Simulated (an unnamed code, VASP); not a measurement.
Ba in VASP and in the unnamed code

POSCAR

```
Ba
1.0
   -2.0329428863      2.0329428863      1.9228806461
    2.0329428863     -2.0329428863      1.9228806461
    2.0329428863      2.0329428863     -1.9228806461
Ba
1
Direct
    0.0000000000      0.0000000000      0.0000000000
```

The input INCAR.step1:

```
SYSTEM = Ba
PREC     = Accurate       ! precision mode
ENCUT    = 600            ! plane-wave cutoff, eV
ISMEAR   = 0              ! smearing method
SIGMA    = 0.1            ! smearing width, eV
LREAL    = .False.        ! projectors in reciprocal space
LASPH    = .True.         ! aspherical terms in the spheres
NELM     = 80             ! most SCF steps
GGA      = PE             ! functional
ALGO     = Normal         ! electronic algorithm
EDIFF    = 1E-4           ! SCF threshold, eV
LWAVE    = .True.         ! write WAVECAR
LCHARG   = .False.        ! write CHGCAR
```

INCAR.step2

```
SYSTEM = Ba
PREC     = Accurate       ! precision mode
ENCUT    = 600            ! plane-wave cutoff, eV
EDIFF    = 1E-6           ! SCF threshold, eV
ISMEAR   = 0              ! smearing method
SIGMA    = 0.1            ! smearing width, eV
LREAL    = .False.        ! projectors in reciprocal space
LASPH    = .True.         ! aspherical terms in the spheres
NELM     = 80             ! most SCF steps
ALGO     = Normal         ! electronic algorithm
ISIF     = 3              ! what is computed and relaxed
LWAVE    = .False.        ! write WAVECAR
LCHARG   = .False.        ! write CHGCAR
METAGGA  = R2SCAN         ! meta-GGA
LMIXTAU  = .True.       
IBRION   = 2              ! ionic algorithm
NSW      = 80             ! ionic steps
EDIFFG   = -0.05          ! ionic threshold
ISTART   = 1
```

KPOINTS

```
Automatic mesh
0
Gamma
  8 8 8
  0 0 0
```

Input for the unnamed code:

```yaml
crystal:
  lattice:
    - [-2.0329428863, 2.0329428863, 1.9228806461]
    - [2.0329428863, -2.0329428863, 1.9228806461]
    - [2.0329428863, 2.0329428863, -1.9228806461]
  atoms:
    - { symbol: Ba, position: [0.0, 0.0, 0.0] }
basis:
  ecutwfc: 500
kpoints:
  mp_grid: { grid: [8, 8, 8] }
hamiltonian:
  xc: r2scan
scf:
  occupations: { method: gaussian, width: 0.1 }
output:
  forces: true
  stress: true
  eigenvalues: true
relax:
  adjacent_minimum: "off"
  f_tol: 0.05
  max_steps: 60
  cell: { stress_tol: 0.5 }
```

Alike in both runs: task relaxation of cell and atoms; functional r2SCAN; k mesh 8 × 8 × 8; occupations gaussian, width 0.1 eV; no spin polarisation.

|  | VASP | unnamed code |
| --- | --- | --- |
| version | VASP 6.6.1 | unnamed code |
| potentials or method | VASP PAW PBE potentials, release 64 (Ba_sv), cutoff 600 eV | scalar-relativistic, plane waves, PAW |
| valence electrons in the cell | 10 | 10 |

|  | VASP | unnamed code | unnamed code less VASP |
| --- | --- | --- | --- |
| gap on the k mesh at the Fermi level, each at its own relaxed structure (eV) | none | none | - |
| relaxed volume (Å³/atom) | 65.45 | 63.12 | -2.325 |
| relaxed cell length with the largest relative difference (Å) | 4.397 | 4.345 | -0.0523 |

VASP's potentials were made for PBE, not for r2SCAN. A gap of «none» marks a metal or a gap that the smearing closes.

Spin-orbit coupling is off throughout. Noted on VASP's run: the volume moved by over 15 %.

Cost of the runs:

|  | VASP | unnamed code |
| --- | --- | --- |
| wall time | not given | 30 s |
| run on | 1 core | 1 thread |
| processor | Intel Xeon 8259CL | Arm Neoverse V2 |
| launch command | `mpirun -np 1 vasp_std > vasp.out` | `dft run input.yaml --threads 1 --pin off --max-ram 2560MiB --backend cpu --events-out ev --progress --plain --runs-dir out` |

Each run was timed once on a shared host, so it is rough. The unnamed code's time covers its whole relaxation, of 8 steps. The unnamed code was a development build. These times show the scale of the cost.
